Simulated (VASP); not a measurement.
# K (Im-3m) in VASP: relaxation of cell and atoms with PBEsol

Aim: the relaxation of cell and atoms of K with PBEsol.

All numbers are computed with VASP 6.6.1; they aren't measurements. Logs are shortened: lines on timing, memory, paths and dates and some standing lists are left out, and cuts for length are marked.

## (1) The cell of the first run

It takes space group Im-3m (No. 229, cubic). The conventional cell has a = 5.225 Å, b = 5.225 Å, c = 5.225 Å, α = 90.00°, β = 90.00°, γ = 90.00°.

## (2) Relaxation of cell and atoms, PBEsol

File INCAR:

```
PREC = Accurate ; ENCUT = 500
EDIFF = 1E-7 ; ISMEAR = -1
SIGMA = 0.1 ; LREAL = F
LASPH = T ; NELM = 120
ALGO = Normal ; ISIF = 3
LWAVE = F ; LCHARG = F
GGA = PS ; IBRION = 2
NSW = 80 ; EDIFFG = -0.02
GGA_COMPAT = F ; NELMIN = 4
```

File KPOINTS:

```
regular mesh
0
Gamma
  6 6 6
```

File POSCAR:

```
K
1.0
   -2.6125000000      2.6125000000      2.6125000000
    2.6125000000     -2.6125000000      2.6125000000
    2.6125000000      2.6125000000     -2.6125000000
K
1
Direct
    0.0000000000      0.0000000000      0.0000000000
```

Potentials or basis: VASP PAW PBE potentials, release 64 (K_sv).

Started as:

```sh
> cat potpaw_PBE.64/K_sv/POTCAR > POTCAR
> mpirun -np 1 vasp_std > vasp.out
```

OUTCAR:

```text
PREC = Accurate
   ENCUT = 500
   EDIFF = 1E-7
   ISMEAR = -1
   LREAL = F
   LASPH = T
   NELM = 120
   ISIF = 3
   GGA = PS
   IBRION = 2
   NSW = 80
   EDIFFG = -0.02
   NELMIN = 4

 ion  position               nearest neighbor table
   1  0.000  0.000  0.000-

  LATTYP: Found a body centered cubic cell.
 ALAT       =     5.2250000000

  Lattice vectors:

 A1 = (  -2.6125000000,   2.6125000000,   2.6125000000)
 A2 = (   2.6125000000,  -2.6125000000,   2.6125000000)
 A3 = (   2.6125000000,   2.6125000000,  -2.6125000000)

Analysis of symmetry for initial positions (statically):
=====================================================================
 Subroutine PRICEL returns:
 Original cell was already a primitive cell.

 Routine SETGRP: Setting up the symmetry group for a
 body centered cubic supercell.

 Subroutine GETGRP returns: Found 48 space group operations
 (whereof 48 operations were pure point group operations)
 out of a pool of 48 trial point group operations.

The static configuration has the point symmetry O_h .

Analysis of symmetry for dynamics (positions and initial velocities):
=====================================================================
 Subroutine PRICEL returns:
 Original cell was already a primitive cell.

 Routine SETGRP: Setting up the symmetry group for a
 body centered cubic supercell.

 Subroutine GETGRP returns: Found 48 space group operations
 (whereof 48 operations were pure point group operations)
 out of a pool of 48 trial point group operations.

The dynamic configuration has the point symmetry O_h .

 Subroutine INISYM returns: Found 48 space group operations
 (whereof 48 operations are pure point group operations),
 and found     1 'primitive' translations

----------------------------------------------------------------------------------------

                                     Primitive cell

  volume of cell :      71.3229

  direct lattice vectors                    reciprocal lattice vectors
    -2.612500000  2.612500000  2.612500000     0.000000000  0.191387560  0.191387560
     2.612500000 -2.612500000  2.612500000     0.191387560  0.000000000  0.191387560
     2.612500000  2.612500000 -2.612500000     0.191387560  0.191387560  0.000000000

  length of vectors
     4.524982735  4.524982735  4.524982735     0.270662883  0.270662883  0.270662883

  position of ions in fractional coordinates (direct lattice)
     0.000000000  0.000000000  0.000000000

  ion indices of the primitive-cell ions
   primitive index   ion index
                 1           1

----------------------------------------------------------------------------------------

 KPOINTS: regular mesh

Automatic generation of k-mesh.
 Grid dimensions read from file:
 generate k-points for:    6    6    6

 Generating k-lattice:

  Cartesian coordinates                     Fractional coordinates (reciprocal lattice)
     0.000000000  0.031897927  0.031897927     0.166666667  0.000000000  0.000000000
     0.031897927  0.000000000  0.031897927     0.000000000  0.166666667  0.000000000
     0.031897927  0.031897927  0.000000000     0.000000000  0.000000000  0.166666667

  Length of vectors
     0.045110480  0.045110480  0.045110480

  Shift w.r.t. Gamma in fractional coordinates (k-lattice)
     0.000000000  0.000000000  0.000000000

 Subroutine IBZKPT returns following result:
 ===========================================

 Found     16 irreducible k-points:

 Following reciprocal coordinates:
            Coordinates               Weight
  0.000000  0.000000  0.000000      1.000000
  0.166667  0.000000  0.000000     12.000000
  0.333333  0.000000  0.000000     12.000000
  0.500000  0.000000  0.000000      6.000000
  0.166667  0.166667  0.000000     24.000000
  0.333333  0.166667  0.000000     48.000000
[... 8 lines left out ...]
  0.500000  0.500000  0.333333     12.000000
  0.500000  0.500000  0.500000      1.000000
   k-points           NKPTS =     16   k-points in BZ     NKDIM =     16   number of bands    NBANDS=      8
   number of dos      NEDOS =    301   number of ions     NIONS =      1
   total plane-waves  NPLWV =  46656
   dimension x,y,z NGX =    36 NGY =   36 NGZ =   36
   dimension x,y,z NGXF=    72 NGYF=   72 NGZF=   72
   ions per type =               1
   NGX,Y,Z   is equivalent  to a cutoff of  13.23, 13.23, 13.23 a.u.
   NGXF,Y,Z  is equivalent  to a cutoff of  26.45, 26.45, 26.45 a.u.
 SYSTEM =  unknown system
   PREC   = accura    normal or accurate (medium, high low for compatibility)
   ISTART =      0    job   : 0-new  1-cont  2-samecut
   ICHARG =      2    charge: 1-file 2-atom 10-const
   ISPIN  =      1    spin polarized calculation?
   LNONCOLLINEAR =      F non collinear calculations
   LSORBIT =      F    spin-orbit coupling
   LASPH  =      T    aspherical Exc in radial PAW
   ENCUT  =  500.0 eV  36.75 Ry    6.06 a.u.   8.25  8.25  8.25*2*pi/ulx,y,z
   NELM   =    120;   NELMIN=  4; NELMDL= -5     # of ELM steps
   EDIFF  = 0.1E-06   stopping-criterion for ELM
   LREAL  =      F    real-space projection
   EDIFFG = -.2E-01   stopping-criterion for IOM
   NSW    =     80    number of steps for IOM
   IBRION =      2    ionic relax: 0-MD 1-quasi-New 2-CG
   NFREE  =      1    steps in history (QN), initial steepest desc. (CG)
   ISIF   =      3    stress and relaxation
   ISYM   =      2    0-nonsym 1-usesym 2-fastsym
   POTIM  = 0.5000    time-step for ionic-motion
   TEBEG  =    0.0;   TEEND  =   0.0 temperature during run
   PSTRESS=    0.0 pullay stress
   NELECT =       9.0000    total number of electrons
   NUPDOWN=      -1.0000    fix difference up-down
   EMIN   =  10.00;   EMAX   =-10.00  energy-range for DOS
   EFERMI =   0.00;   METHOD = LEGACY
   ISMEAR =    -1;   SIGMA  =   0.10  broadening in eV -4-tet -1-fermi 0-gaus
   EFERMI_NEDOS =   21; number of points for ismear=-14 and -15
   IALGO  =     38    algorithm
   IMIX   =      4    mixing-type and parameters
     AMIX     =   0.40;   BMIX     =  1.00
     AMIX_MAG =   1.60;   BMIX_MAG =  1.00
  volume/ion in A,a.u.               =      71.32       481.31
  Fermi-wavevector in a.u.,A,eV,Ry     =   0.821131  1.551714  9.173822  0.674257
  Thomas-Fermi vector in A             =   1.932236
   LORBIT       =      0    0 simple, 1 ext, 2 COOP (PROOUT), +10 PAW based schemes
   GGA     = PS    functional components
   LHFCALC =     F    Hartree Fock is set to
   AEXX    =    0.0000 exact exchange contribution
   IVDW    =     0    specifies the selected vdW correction
   LEPSILON=     F    determine dielectric tensor
   LRPA    =     F    only Hartree local field effects (RPA)
 conjugate gradient relaxation of ions
 non-spin polarized calculation
  energy-cutoff  :      500.00
  volume of cell :       71.32
 maximum number of plane-waves:      1865
 NGX is ok and might be reduce to    36

 number of electron       9.0000000 magnetization

 Free energy of the ion-electron system (eV)
  ---------------------------------------------------
  ext. energy  EPLUGINS =         0.00000000
  ---------------------------------------------------
  free energy    TOTEN  =        -1.13772156 eV

  energy without entropy =       -1.10257350  energy(sigma->0) =       -1.12014753

 E-fermi :  -0.0928     XC(G=0):  -5.7732

 val. band max:       -0.3497224965   @ k =   0.1667   0.1667   0.1667
 cond. band min:      -0.0689188990   @ k =   0.3333   0.1667   0.0000
 fundamental gap:      0.2808035975
 Fermi energy:        -0.0927670807

 k-point     1 :       0.0000    0.0000    0.0000
  band No.  band energies     occupation
      1     -32.0733      2.00000
      2     -15.5808      2.00000
      3     -15.5808      2.00000
      4     -15.5808      2.00000
      5      -2.3030      2.00000
      6       4.2253      0.00000
      7       4.2253      0.00000
      8       4.2253      0.00000

 k-point     2 :       0.1667    0.0000    0.0000
  band No.  band energies     occupation
      1     -32.0721      2.00000
      2     -15.6002      2.00000
      3     -15.5872      2.00000
      4     -15.5808      2.00000
      5      -1.9526      2.00000
      6       3.5883      0.00000
      7       3.8389      0.00000
      8       4.5097      0.00000

 k-point     3 :       0.3333    0.0000    0.0000
  band No.  band energies     occupation
      1     -32.0696      2.00000
      2     -15.6385      2.00000
      3     -15.6001      2.00000
      4     -15.5807      2.00000
      5      -0.9672      1.99968
      6       2.0715      0.00000
      7       3.2893      0.00000
      8       5.0085      0.00000

 k-point     4 :       0.5000    0.0000    0.0000
  band No.  band energies     occupation
      1     -32.0684      2.00000
      2     -15.6573      2.00000
      3     -15.6065      2.00000
      4     -15.5807      2.00000
      5       0.3421      0.02551
      6       0.6014      0.00193
      7       3.0732      0.00000
      8       4.8406      0.00000

 k-point     5 :       0.1667    0.1667    0.0000
  band No.  band energies     occupation
      1     -32.0702      2.00000
      2     -15.6262      2.00000
      3     -15.5952      2.00000
      4     -15.5852      2.00000
      5      -1.2829      1.99999
      6       2.7469      0.00000
      7       3.1412      0.00000
      8       4.7911      0.00000
[... 89 lines left out ...]
 k-point    14 :      -0.3333    0.3333    0.3333
  band No.  band energies     occupation
      1     -32.0666      2.00000
      2     -15.6312      2.00000
      3     -15.6215      2.00000
      4     -15.6215      2.00000
      5       0.1929      0.10872
      6       2.1093      0.00000
      7       3.3721      0.00000
      8       3.3721      0.00000

 k-point    15 :       0.5000    0.5000    0.3333
  band No.  band energies     occupation
      1     -32.0656      2.00000
      2     -15.6413      2.00000
      3     -15.6286      2.00000
      4     -15.6223      2.00000
      5       1.1894      0.00001
      6       1.4133      0.00000
      7       2.9675      0.00000
      8       3.3583      0.00000

 k-point    16 :       0.5000    0.5000    0.5000
  band No.  band energies     occupation
      1     -32.0646      2.00000
      2     -15.6359      2.00000
      3     -15.6359      2.00000
      4     -15.6359      2.00000
      5       1.5597      0.00000
      6       1.5597      0.00000
      7       3.4494      0.00000
      8       3.4494      0.00000

------------------------ aborting loop because EDIFF is reached ----------------------------------------

  FORCE on cell =-STRESS in cart. coord.  units (eV):
  Direction    XX          YY          ZZ          XY          YZ          ZX
  --------------------------------------------------------------------------------------
  -------------------------------------------------------------------------------------
  Total        0.0004674      0.0004674      0.0004674     -0.0000000      0.0000000     -0.0000000
  in kB        0.0104990      0.0104990      0.0104990     -0.0000000      0.0000000     -0.0000000
  external PRESSURE =       0.0104990 kB  Pullay stress =       0.0000000 kB

 VOLUME and BASIS-vectors are now :
 -----------------------------------------------------------------------------
  energy-cutoff  :      500.00
  volume of cell :       71.32
      direct lattice vectors                 reciprocal lattice vectors
    -2.612500000  2.612500000  2.612500000     0.000000000  0.191387560  0.191387560
     2.612500000 -2.612500000  2.612500000     0.191387560  0.000000000  0.191387560
     2.612500000  2.612500000 -2.612500000     0.191387560  0.191387560  0.000000000

 POSITION                                       TOTAL-FORCE (eV/Angst)
 -----------------------------------------------------------------------------------
      0.00000      0.00000      0.00000         0.000000      0.000000      0.000000
 -----------------------------------------------------------------------------------
    total drift:                               -0.000000      0.000000      0.000000

  FREE ENERGIE OF THE ION-ELECTRON SYSTEM (eV)
  ---------------------------------------------------
  free  energy   TOTEN  =        -1.1377215582 eV

  energy  without entropy=       -1.1025734982  energy(sigma->0) =       -1.12014753

 reached required accuracy - stopping structural energy minimisation
```

Wall time 9.7 s (1 thread of Intel Xeon Platinum 8259CL at 2.50GHz (Skylake/Cascade Lake), shared host); peak memory 0.19 GiB.

Results:

| Quantity | Value |
| --- | --- |
| Free energy | -1.1377 eV |
| Pressure after relaxing | 0.0 GPa |
| Band gap on the k mesh | zero (an odd number of electrons rules out a gap without spin polarisation) |

Final structure:
```cif
data_structure
_symmetry_space_group_name_H-M 'P 1'
_symmetry_Int_Tables_number 1
_cell_length_a 4.5250
_cell_length_b 4.5250
_cell_length_c 4.5250
_cell_angle_alpha 109.471
_cell_angle_beta 109.471
_cell_angle_gamma 109.471
_cell_volume 71.32
loop_
_atom_site_label
_atom_site_type_symbol
_atom_site_fract_x
_atom_site_fract_y
_atom_site_fract_z
_atom_site_occupancy
K1 K 0.00000 0.00000 0.00000 1
```

Caveat: the PAW data sets were made with another functional, which shifts forces and pressure a little.

The gap in the log of VASP goes by the Fermi energy; the results here count the filled bands.